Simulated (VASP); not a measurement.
A run of VASP 6.6.1 is set up as follows.

POSCAR

```
TiO
1.0
    3.0309987015      0.0000000000      0.0000000000
   -1.5154993507      2.6249218743      0.0000000000
    0.0000000000      0.0000000000      3.2377000000
Ti O
1 1
Direct
    0.6666666667      0.3333333333      0.0000000000
    0.0000000000      0.0000000000      0.3610124471
```

INCAR.step1

```
PREC = Accurate ; ENCUT = 660
ISMEAR = 0 ; SIGMA = 0.03
LREAL = False ; LASPH = True
NELM = 120 ; NBANDS = 16
GGA = PE ; ALGO = Normal
EDIFF = 1E-5 ; LWAVE = True
LCHARG = False ; GGA_COMPAT = False
```

Contents of INCAR.step2:

```
PREC = Accurate ; ENCUT = 660
EDIFF = 1E-6 ; ISMEAR = 0
SIGMA = 0.03 ; LREAL = False
LASPH = True ; NELM = 120
ALGO = Normal ; ISIF = 2
LWAVE = False ; LCHARG = False
METAGGA = R2SCAN ; LMIXTAU = True
NBANDS = 16 ; ISTART = 1
GGA_COMPAT = False
```

KPOINTS

```
Automatic mesh
0
Gamma
  12 12 10
```

Potentials or basis: VASP PAW PBE potentials, release 64 (Ti_sv, O).

Command:

```sh
$ cat potpaw_PBE.64/Ti_sv/POTCAR potpaw_PBE.64/O/POTCAR > POTCAR
$ cp INCAR.step1 INCAR
$ mpirun -np 1 vasp_std > vasp.out
$ cp INCAR.step2 INCAR
$ mpirun -np 1 vasp_std > vasp.out
```

(1) What does it give for the largest force?

(2) Predict the pressure.

Answers

(1) 1.242 eV/Å.

(2) -24.8 GPa.

Caveat: the cell differs from its parent crystal (atom 2 (O) moved by (+0.000, -0.450) A along y and z); the stress differs along the axes, from -29 to -23 GPa; the PAW data sets were made with another functional, which shifts forces and pressure a little.

Cost: the r2SCAN single point behind this (2 atoms in its input) took 11 min on one MPI rank of Intel Xeon 8259CL. The host was shared with other jobs.
